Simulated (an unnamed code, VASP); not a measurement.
Two plane-wave programs on Cd

INCAR

```
SYSTEM = Cd
  PREC = Accurate
  ENCUT = 520
  EDIFF = 1E-6
  ISMEAR = -1
  SIGMA = 0.1
  LREAL = .False.
  LASPH = .True.
  NELM = 80
  ALGO = Normal
  ISIF = 2
  LWAVE = .False.
  LCHARG = .False.
  NBANDS = 19
```

KPOINTS

```
Automatic mesh
0
Gamma
  8 8 4
  0 0 0
```

Contents of POSCAR:

```
Cd
1.0
    2.8818641727      0.0000000000      0.0000000000
   -1.4409320863      2.4957675838      0.0000000000
    0.0000000000      0.0000000000      5.6383707528
Cd
2
Direct
    0.3333333333      0.6666666667      0.2500000000
    0.6666666667      0.3333333333      0.7500000000
```

Input for the unnamed code:

```yaml
crystal:
  lattice:
    - [2.8818641727, 0.0, 0.0]
    - [-1.4409320863, 2.4957675838, 0.0]
    - [0.0, 0.0, 5.6383707528]
  atoms:
    - { symbol: Cd, position: [0.3333333333, 0.6666666667, 0.25] }
    - { symbol: Cd, position: [0.6666666667, 0.3333333333, 0.75] }
hamiltonian:
  xc: lda
  pseudopotentials:
    kind: paw
    paw:
      Cd: "pseudopotentials/Cd.paw"
basis:
  ecutwfc: 420
  fft_grid_basis: typed
kpoints:
  mp_grid: { grid: [8, 8, 4], shift: [0, 0, 0] }
magnetization:
  spin_polarized: false
scf:
  occupations: { method: fermi_dirac, width: 0.1 }
  lower_state_search: "off"
output:
  stress: true
```

Alike in both runs: task single point; functional LDA; k mesh 8 × 8 × 4; occupations fermi-dirac, width 0.1 eV; no spin polarisation.

|  | VASP | unnamed code |
| --- | --- | --- |
| version | VASP 6.6.1 | unnamed code |
| potentials or method | VASP PAW LDA potentials, release 64 (Cd), cutoff 520 eV | plane waves (420 eV) with PAW, scalar-relativistic |
| valence electrons in the cell | 24 | 40 |

The unnamed code gave:

```
pressure (GPa)                                                : 0.5
traceless stress, the component that is largest in VASP (GPa) : -3.02
```

Q: What did VASP give for the same quantities?

A: Pressure (GPa): 1.2; traceless stress, the component that is largest in VASP (GPa): -3.42.

LDA's correlation is that of Perdew and Zunger in VASP and of Perdew and Wang (1992) in the unnamed code. VASP's potentials hold 24 valence electrons a cell and the unnamed code's 40, so a difference there can come from the potentials and not from the codes.

How long it took:

- unnamed code: 1 s of wall time on 2 threads of an Intel Xeon Platinum 8375C (Ice Lake), started by `dft run input.yaml --threads 2 --pin off --max-ram 5120MiB --backend cpu --events-out ev --progress --plain --runs-dir out`.

Each time is that of a single run on a host shared with other jobs, which can slow it. A time includes anything else that the run computed. The unnamed code was a development build.
